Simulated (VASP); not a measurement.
# B (Ia-3d) in VASP: notebook

The runs below take B through single point, relaxation of cell and atoms, with PBE.

Program: VASP 6.6.1. These are calculated values, not measurements. Logs are shortened: lines on timing, memory, paths and dates and some standing lists are left out, and cuts for length are marked.

### Step 1. The cell of the first run

The structure is cubic, space group Ia-3d (No. 230). Conventional cell: a = 4.991 Å, b = 4.991 Å, c = 4.991 Å, α = 90.00°, β = 90.00°, γ = 90.00°. B (site symmetry 32) has 5 B at 1.76 to 2.16 Å within 2.3 Å.

### Step 2. Single point, PBE

The input, INCAR:

```
PREC = Accurate
ENCUT = 500
EDIFF = 1E-6
ISMEAR = 0
SIGMA = 0.1
LREAL = False
LASPH = True
NELM = 120
ALGO = Normal
ISIF = 2
LWAVE = False
LCHARG = False
GGA = PE
NBANDS = 22
GGA_COMPAT = False
```

The input, KPOINTS:

```
Automatic mesh
0
Gamma
  10 10 10
  0.5 0.5 0.5
```

The input, POSCAR:

```
B
1.0
   -2.4956447174      2.4956447174      2.4956447174
    2.4956447174     -2.4956447174      2.4956447174
    2.4956447174      2.4956447174     -2.4956447174
B
8
Direct
    0.2500000000      0.2500000000      0.2500000000
    0.5000000000      0.0000000000      0.2500000000
    0.0000000000      0.2500000000      0.5000000000
    0.2500000000      0.5000000000      0.0000000000
    0.7500000000      0.7500000000      0.7500000000
    0.5000000000      0.0000000000      0.7500000000
    0.0000000000      0.7500000000      0.5000000000
    0.7500000000      0.5000000000      0.0000000000
```

Potentials or basis: VASP PAW PBE potentials, release 64 (B).

Run with:

```console
$ cat potpaw_PBE.64/B/POTCAR > POTCAR
$ mpirun -np 1 vasp_std > vasp.out
```

OUTCAR:

```text
PREC = Accurate
   ENCUT = 500
   EDIFF = 1E-6
   ISMEAR = 0
   LREAL = False
   LASPH = True
   NELM = 120
   ISIF = 2
   GGA = PE

 ion  position               nearest neighbor table
   1  0.250  0.250  0.250-   2 1.76   3 1.76   4 1.76   5 2.16   5 2.16
   2  0.500  0.000  0.250-   1 1.76   3 1.76   4 1.76   6 2.16   6 2.16
   3  0.000  0.250  0.500-   1 1.76   4 1.76   2 1.76   7 2.16   7 2.16
   4  0.250  0.500  0.000-   1 1.76   3 1.76   2 1.76   8 2.16   8 2.16
   5  0.750  0.750  0.750-   6 1.76   7 1.76   8 1.76   1 2.16   1 2.16
   6  0.500  0.000  0.750-   5 1.76   8 1.76   7 1.76   2 2.16   2 2.16
   7  0.000  0.750  0.500-   5 1.76   8 1.76   6 1.76   3 2.16   3 2.16
   8  0.750  0.500  0.000-   5 1.76   7 1.76   6 1.76   4 2.16   4 2.16

  LATTYP: Found a body centered cubic cell.
 ALAT       =     4.9912894348

  Lattice vectors:

 A1 = (  -2.4956447174,   2.4956447174,   2.4956447174)
 A2 = (   2.4956447174,  -2.4956447174,   2.4956447174)
 A3 = (   2.4956447174,   2.4956447174,  -2.4956447174)

Analysis of symmetry for initial positions (statically):
=====================================================================
 Subroutine PRICEL returns:
 Original cell was already a primitive cell.

 Routine SETGRP: Setting up the symmetry group for a
 body centered cubic supercell.

 Subroutine GETGRP returns: Found 48 space group operations
 (whereof  6 operations were pure point group operations)
 out of a pool of 48 trial point group operations.

The static configuration has the point symmetry S_6 .
 The point group associated with its full space group is O_h .

Analysis of symmetry for dynamics (positions and initial velocities):
=====================================================================
 Subroutine PRICEL returns:
 Original cell was already a primitive cell.

 Routine SETGRP: Setting up the symmetry group for a
 body centered cubic supercell.

 Subroutine GETGRP returns: Found 48 space group operations
 (whereof  6 operations were pure point group operations)
 out of a pool of 48 trial point group operations.

The dynamic configuration has the point symmetry S_6 .
 The point group associated with its full space group is O_h .

 Subroutine INISYM returns: Found 48 space group operations
 (whereof  6 operations are pure point group operations),
 and found     1 'primitive' translations

----------------------------------------------------------------------------------------

                                     Primitive cell

  volume of cell :      62.1739

  direct lattice vectors                    reciprocal lattice vectors
    -2.495644717  2.495644717  2.495644717     0.000000000  0.200349031  0.200349031
     2.495644717 -2.495644717  2.495644717     0.200349031  0.000000000  0.200349031
     2.495644717  2.495644717 -2.495644717     0.200349031  0.200349031  0.000000000

  length of vectors
     4.322583448  4.322583448  4.322583448     0.283336316  0.283336316  0.283336316

  position of ions in fractional coordinates (direct lattice)
     0.250000000  0.250000000  0.250000000
     0.500000000  0.000000000  0.250000000
     0.000000000  0.250000000  0.500000000
     0.250000000  0.500000000  0.000000000
     0.750000000  0.750000000  0.750000000
     0.500000000  0.000000000  0.750000000
     0.000000000  0.750000000  0.500000000
     0.750000000  0.500000000  0.000000000

  ion indices of the primitive-cell ions
   primitive index   ion index
                 1           1
                 2           2
                 3           3
                 4           4
                 5           5
                 6           6
                 7           7
                 8           8

----------------------------------------------------------------------------------------

 KPOINTS: Automatic mesh

Automatic generation of k-mesh.
 Grid dimensions read from file:
 generate k-points for:   10   10   10

 Generating k-lattice:

  Cartesian coordinates                     Fractional coordinates (reciprocal lattice)
     0.000000000  0.020034903  0.020034903     0.100000000  0.000000000  0.000000000
     0.020034903  0.000000000  0.020034903     0.000000000  0.100000000  0.000000000
     0.020034903  0.020034903  0.000000000     0.000000000  0.000000000  0.100000000

  Length of vectors
     0.028333632  0.028333632  0.028333632

  Shift w.r.t. Gamma in fractional coordinates (k-lattice)
     0.500000000  0.500000000  0.500000000

 Subroutine IBZKPT returns following result:
 ===========================================

 Found     44 irreducible k-points:

 Following reciprocal coordinates:
            Coordinates               Weight
  0.050000  0.050000  0.050000      8.000000
  0.150000  0.050000  0.050000     24.000000
  0.250000  0.050000  0.050000     24.000000
  0.350000  0.050000  0.050000     24.000000
  0.450000  0.050000  0.050000     12.000000
 -0.050000  0.050000  0.050000      6.000000
[... 16 lines left out ...]
  0.150000  0.150000  0.150000      8.000000
  0.250000  0.150000  0.150000     24.000000
 [... further k-points ...]
   k-points           NKPTS =     44   k-points in BZ     NKDIM =     44   number of bands    NBANDS=     22
   number of dos      NEDOS =    301   number of ions     NIONS =      8
   total plane-waves  NPLWV =  32768
   dimension x,y,z NGX =    32 NGY =   32 NGZ =   32
   dimension x,y,z NGXF=    64 NGYF=   64 NGZF=   64
   ions per type =               8
   NGX,Y,Z   is equivalent  to a cutoff of  12.31, 12.31, 12.31 a.u.
   NGXF,Y,Z  is equivalent  to a cutoff of  24.61, 24.61, 24.61 a.u.
 SYSTEM =  unknown system
   PREC   = accura    normal or accurate (medium, high low for compatibility)
   ISTART =      0    job   : 0-new  1-cont  2-samecut
   ICHARG =      2    charge: 1-file 2-atom 10-const
   ISPIN  =      1    spin polarized calculation?
   LNONCOLLINEAR =      F non collinear calculations
   LSORBIT =      F    spin-orbit coupling
   LASPH  =      T    aspherical Exc in radial PAW
   ENCUT  =  500.0 eV  36.75 Ry    6.06 a.u.   7.88  7.88  7.88*2*pi/ulx,y,z
   NELM   =    120;   NELMIN=  2; NELMDL= -5     # of ELM steps
   EDIFF  = 0.1E-05   stopping-criterion for ELM
   LREAL  =      F    real-space projection
   EDIFFG = 0.1E-04   stopping-criterion for IOM
   NSW    =      0    number of steps for IOM
   IBRION =     -1    ionic relax: 0-MD 1-quasi-New 2-CG
   NFREE  =      0    steps in history (QN), initial steepest desc. (CG)
   ISIF   =      2    stress and relaxation
   ISYM   =      2    0-nonsym 1-usesym 2-fastsym
   POTIM  = 0.5000    time-step for ionic-motion
   TEBEG  =    0.0;   TEEND  =   0.0 temperature during run
   PSTRESS=    0.0 pullay stress
   NELECT =      24.0000    total number of electrons
   NUPDOWN=      -1.0000    fix difference up-down
   EMIN   =  10.00;   EMAX   =-10.00  energy-range for DOS
   EFERMI =   0.00;   METHOD = LEGACY
   ISMEAR =     0;   SIGMA  =   0.10  broadening in eV -4-tet -1-fermi 0-gaus
   EFERMI_NEDOS =   21; number of points for ismear=-14 and -15
   IALGO  =     38    algorithm
   IMIX   =      4    mixing-type and parameters
     AMIX     =   0.40;   BMIX     =  1.00
     AMIX_MAG =   1.60;   BMIX_MAG =  1.00
  volume/ion in A,a.u.               =       7.77        52.45
  Fermi-wavevector in a.u.,A,eV,Ry     =   1.191999  2.252551 19.331990  1.420861
  Thomas-Fermi vector in A             =   2.328047
   LORBIT       =      0    0 simple, 1 ext, 2 COOP (PROOUT), +10 PAW based schemes
   GGA     = PE    functional components
   LHFCALC =     F    Hartree Fock is set to
   AEXX    =    0.0000 exact exchange contribution
   IVDW    =     0    specifies the selected vdW correction
   LEPSILON=     F    determine dielectric tensor
   LRPA    =     F    only Hartree local field effects (RPA)
 non-spin polarized calculation
 Gauss-broadening in eV      SIGMA  =   0.10
  energy-cutoff  :      500.00
  volume of cell :       62.17
 maximum number of plane-waves:      1602
   NGX = 15   NGY = 15   NGZ = 15

 number of electron      24.0000001 magnetization

 Free energy of the ion-electron system (eV)
  ---------------------------------------------------
  ext. energy  EPLUGINS =         0.00000000
  ---------------------------------------------------
  free energy    TOTEN  =       -44.25338120 eV

  energy without entropy =      -44.23420829  energy(sigma->0) =      -44.24379475

 E-fermi :   5.0878     XC(G=0): -11.6496

 val. band max:        5.0814403855   @ k =  -0.4500   0.4500   0.3500
 cond. band min:       5.0896401171   @ k =  -0.4500   0.4500   0.2500
 fundamental gap:      0.0081997316
 Fermi energy:         5.0877746184

 k-point     1 :       0.0500    0.0500    0.0500
  band No.  band energies     occupation
      1      -8.6406      2.00000
      2      -1.0435      2.00000
      3      -1.0435      2.00000
      4      -0.8793      2.00000
      5       0.6022      2.00000
      6       0.6811      2.00000
[... 14 lines left out ...]
     21      16.4495      0.00000
     22      16.8969      0.00000

 k-point     2 :       0.1500    0.0500    0.0500
  band No.  band energies     occupation
      1      -8.3470      2.00000
      2      -2.5704      2.00000
      3      -1.6742      2.00000
      4      -1.5950      2.00000
      5       0.1152      2.00000
      6       0.2267      2.00000
[... 14 lines left out ...]
     21      16.1668      0.00000
     22      16.9626      0.00000

 k-point     3 :       0.2500    0.0500    0.0500
  band No.  band energies     occupation
      1      -7.8584      2.00000
      2      -3.9905      2.00000
      3      -2.1299      2.00000
      4      -2.0809      2.00000
      5      -0.3033      2.00000
      6      -0.2337      2.00000
[... 14 lines left out ...]
     21      15.5203      0.00000
     22      15.8822      0.00000

 k-point     4 :       0.3500    0.0500    0.0500
  band No.  band energies     occupation
      1      -7.1757      2.00000
      2      -5.2376      2.00000
      3      -2.4016      2.00000
      4      -2.3780      2.00000
      5      -0.5543      2.00000
      6      -0.5211      2.00000
[... 14 lines left out ...]
     21      14.5259      0.00000
     22      15.7390      0.00000

 k-point     5 :       0.4500    0.0500    0.0500
  band No.  band energies     occupation
      1      -6.3011      2.00000
      2      -6.3011      2.00000
      3      -2.4850      2.00000
      4      -2.4850      2.00000
      5      -0.6279      2.00000
      6      -0.6279      2.00000
[... 14 lines left out ...]
     21      14.8839      0.00000
     22      14.8839      0.00000

 k-point     6 :      -0.0500    0.0500    0.0500
  band No.  band energies     occupation
      1      -8.7385      2.00000
      2      -0.3184      2.00000
      3      -0.1791      2.00000
      4      -0.1791      2.00000
      5      -0.0502      2.00000
      6       0.5905      2.00000
[... 14 lines left out ...]
     21      16.4569      0.00000
     22      16.4570      0.00000

 k-point     7 :       0.1500    0.1500    0.0500
  band No.  band energies     occupation
      1      -7.9560      2.00000
      2      -3.1614      2.00000
      3      -3.1109      2.00000
      4      -2.1960      2.00000
      5       0.4360      2.00000
      6       0.6038      2.00000
[... 324 lines left out ...]
      6       0.3431      2.00000
[... 14 lines left out ...]
     21      14.5804      0.00000
     22      15.0444      0.00000

 k-point    21 :      -0.3500   -0.4500    0.0500
  band No.  band energies     occupation
      1      -6.3982      2.00000
      2      -5.4309      2.00000
      3      -4.4701      2.00000
      4      -1.6521      2.00000
      5      -0.7221      2.00000
      6       0.1696      2.00000
[... 14 lines left out ...]
     21      14.3464      0.00000
     22      14.5370      0.00000

 k-point    22 :      -0.3500   -0.3500    0.0500
  band No.  band energies     occupation
      1      -5.5397      2.00000
      2      -5.5214      2.00000
      3      -5.5214      2.00000
      4      -1.7419      2.00000
      5       0.0316      2.00000
      6       0.0316      2.00000
[... 14 lines left out ...]
     21      13.8548      0.00000
     22      15.4180      0.00000

 k-point    23 :       0.1500    0.1500    0.1500
  band No.  band energies     occupation
      1      -7.4682      2.00000
      2      -3.6279      2.00000
      3      -3.6279      2.00000
      4      -3.5784      2.00000
      5       1.5218      2.00000
      6       1.5444      2.00000
[... 14 lines left out ...]
     21      14.7029      0.00000
     22      15.9472      0.00000

 k-point    24 :       0.2500    0.1500    0.1500
  band No.  band energies     occupation
      1      -6.7869      2.00000
      2      -4.8540      2.00000
      3      -3.9063      2.00000
      4      -3.8900      2.00000
      5       1.4746      2.00000
      6       1.5244      2.00000
[... 14 lines left out ...]
     21      14.6226      0.00000
     22      15.1856      0.00000

 [... further k-points ...]

------------------------ aborting loop because EDIFF is reached ----------------------------------------

  FORCE on cell =-STRESS in cart. coord.  units (eV):
  Direction    XX          YY          ZZ          XY          YZ          ZX
  --------------------------------------------------------------------------------------
  -------------------------------------------------------------------------------------
  Total        0.0002016      0.0002016      0.0002016      0.0000000     -0.0000000      0.0000000
  in kB        0.0051960      0.0051960      0.0051960      0.0000000     -0.0000000      0.0000000
  external PRESSURE =       0.0051960 kB  Pullay stress =       0.0000000 kB

 VOLUME and BASIS-vectors are now :
 -----------------------------------------------------------------------------
  energy-cutoff  :      500.00
  volume of cell :       62.17
      direct lattice vectors                 reciprocal lattice vectors
    -2.495644717  2.495644717  2.495644717     0.000000000  0.200349031  0.200349031
     2.495644717 -2.495644717  2.495644717     0.200349031  0.000000000  0.200349031
     2.495644717  2.495644717 -2.495644717     0.200349031  0.200349031  0.000000000

 POSITION                                       TOTAL-FORCE (eV/Angst)
 -----------------------------------------------------------------------------------
      0.62391      0.62391      0.62391         0.000000      0.000000     -0.000000
     -0.62391      1.87173      0.62391         0.000000     -0.000000     -0.000000
      1.87173      0.62391     -0.62391         0.000000      0.000000     -0.000000
      0.62391     -0.62391      1.87173        -0.000000      0.000000      0.000000
      1.87173      1.87173      1.87173        -0.000000      0.000000      0.000000
      0.62391      3.11956     -0.62391        -0.000000      0.000000      0.000000
      3.11956     -0.62391      0.62391         0.000000      0.000000      0.000000
     -0.62391      0.62391      3.11956        -0.000000     -0.000000      0.000000
 -----------------------------------------------------------------------------------
    total drift:                               -0.000000      0.000000      0.000000

  FREE ENERGIE OF THE ION-ELECTRON SYSTEM (eV)
  ---------------------------------------------------
  free  energy   TOTEN  =       -44.2533812045 eV

  energy  without entropy=      -44.2342082896  energy(sigma->0) =      -44.24379475
```

Wall time 67 s (1 thread of Intel Xeon 8481C, shared host); peak memory 0.19 GiB.

What came out:

| Property | Result |
| --- | --- |
| Free energy | -44.2534 eV |
| Pressure | 0.0 GPa |
| Band gap on the k mesh | zero (bands 12 and 13 overlap by 3.88 eV) |

### Step 3. Relaxation of cell and atoms, PBE

The input, INCAR:

```
PREC = Accurate
ENCUT = 500
EDIFF = 1E-7
ISMEAR = 0
SIGMA = 0.1
LREAL = False
LASPH = True
NELM = 120
ALGO = Normal
ISIF = 3
LWAVE = False
LCHARG = False
GGA = PE
IBRION = 2
NSW = 100
EDIFFG = -0.01
GGA_COMPAT = False
NELMIN = 4
```

KPOINTS is that of step 2.

Changes to POSCAR since step 2:

```diff
@@ -2,5 +2,5 @@
 1.0
-   -2.4956447174      2.4956447174      2.4956447174
-    2.4956447174     -2.4956447174      2.4956447174
-    2.4956447174      2.4956447174     -2.4956447174
+   -2.4958170228      2.4958170228      2.4958170228
+    2.4958170228     -2.4958170228      2.4958170228
+    2.4958170228      2.4958170228     -2.4958170228
 B
```

Potentials or basis: VASP PAW PBE potentials, release 64 (B).

Run with:

```console
$ cat potpaw_PBE.64/B/POTCAR > POTCAR
$ mpirun -np 1 vasp_std > vasp.out
```

Run time: 44 s. Hardware: 1 thread of Intel Xeon 8481C, shared host; peak memory 0.18 GiB.

The run converged. Its results:

| Item | Value |
| --- | --- |
| Free energy | -44.2534 eV |
| Pressure after relaxing | 0.0 GPa |
| Band gap on the k mesh | zero (bands 12 and 13 overlap by 3.88 eV) |

Final structure:
```
B
1.0
    -2.49582    2.49582    2.49582
     2.49582   -2.49582    2.49582
     2.49582    2.49582   -2.49582
B
8
Direct
  0.25000 0.25000 0.25000
  0.50000 0.00000 0.25000
  0.00000 0.25000 0.50000
  0.25000 0.50000 0.00000
  0.75000 0.75000 0.75000
  0.50000 0.00000 0.75000
  0.00000 0.75000 0.50000
  0.75000 0.50000 0.00000
```

Levels at points of the mesh, in eV from the Fermi level:
| k point | band 9 | band 10 | band 11 | band 12 | band 13 | band 14 | band 15 | band 16 |
| --- | --- | --- | --- | --- | --- | --- | --- | --- |
| (0.05, 0.05, 0.05) | -3.98 | -3.98 | -2.57 | -2.57 | -2.11 | 0.54 | 0.54 | 2.43 |

Caveat: the relaxation stopped at its first step, so nothing moved.
